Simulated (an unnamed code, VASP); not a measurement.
One calculation of HfGa2Te3, two programs

```xyz
6
Lattice="3.9690 2.2915 3.4619 -3.9690 2.2915 3.4619 0.0000 -4.5830 3.4619" Properties=species:S:1:pos:R:3 pbc="T T T"
Hf    0.0000    0.0000    0.0000
Ga    0.0000    0.0000    6.7073
Ga    0.0000    0.0000    3.6784
Te   -1.9845    1.1457    1.7309
Te    1.9845    1.1457    1.7309
Te    0.0000   -2.2915    1.7309
```

Change from the starting cell: species swapped into the Tb2Al3Fe type (R-3m, No. 166).

Alike in both runs: task relaxation of cell and atoms; functional PBE; k mesh 6 × 6 × 6; occupations gaussian, width 0.1 eV; no spin polarisation.

```csv
,VASP,unnamed code
version,VASP 6.6.1,unnamed code
potentials or method,"VASP PAW PBE potentials, release 64 (Hf_pv, Ga_d, Te)","scalar-relativistic, plane waves, PAW"
plane-wave cutoff (eV),600,420
valence electrons in the cell,54,100
```

The unnamed code gave:

* gap on the k mesh at the Fermi level, each at its own relaxed structure (eV): none
* relaxed volume (Å³/atom): 31.49
* relaxed length of the cell vector where the two differ most in proportion (Å): 5.744

Q: Which values does VASP return?

A: gap on the k mesh at the Fermi level, each at its own relaxed structure (eV): none; relaxed volume (Å³/atom): 31.40; relaxed length of the cell vector where the two differ most in proportion (Å): 5.738.

A gap of «none» marks a metal or a gap that the smearing closes. VASP's potentials hold 54 valence electrons a cell and the unnamed code's 100, so a difference there can come from the potentials and not from the codes.

Neither program's run includes spin-orbit coupling.

How long it took:

- unnamed code: 101 s of wall time on 1 thread of an Intel Xeon at 2.5 GHz (Skylake/Cascade Lake), started by `dft run input.yaml --threads 1 --pin off --max-ram 2560MiB --backend cpu --events-out ev --progress --plain --runs-dir out`.

Each time is that of a single run on a host shared with other jobs, which can slow it. The unnamed code's time covers its whole relaxation, of 2 steps. The unnamed code was a development build. These times show the scale of the cost.
